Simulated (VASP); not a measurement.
Zr9N8 (a cell with a defect), 17 atoms in the cell. The cell holds a defect, 17 atoms: a = 6.416 Å, b = 6.416 Å, c = 6.416 Å, α = 60.00°, β = 60.00°, γ = 60.00°. 

* Program: VASP 6.6.1
* Task: single point
* Functional: PBEsol
* Potentials or basis: VASP PAW PBE potentials, release 64 (Zr_sv, N)
* Cutoff: 520 eV
* k mesh: 3 × 3 × 3
* Occupations: fermi-dirac, width 0.05 eV
* Spin: no spin polarisation
* Dipole correction: no
* Further INCAR settings: LREAL = Auto; ALGO = Normal; EDIFF = 1e-06; NBANDS = 88

Potentials or basis: VASP PAW PBE potentials, release 64 (Zr_sv, N).

The run is started by

```console
$ cat potpaw_PBE.64/Zr_sv/POTCAR potpaw_PBE.64/N/POTCAR > POTCAR
$ mpirun -np 1 vasp_std > vasp.out
```

Hardware: 1 thread of Intel(R) Xeon(R) Platinum 8488C (Sapphire Rapids), with other jobs on the host.

**Question.** Estimate the wall time of this run.

**Answer.** Wall time 7.5 min on 1 thread of Intel(R) Xeon(R) Platinum 8488C (Sapphire Rapids), on a shared host, peak memory 0.39 GiB. Counts: scf iterations 16, k points 14.
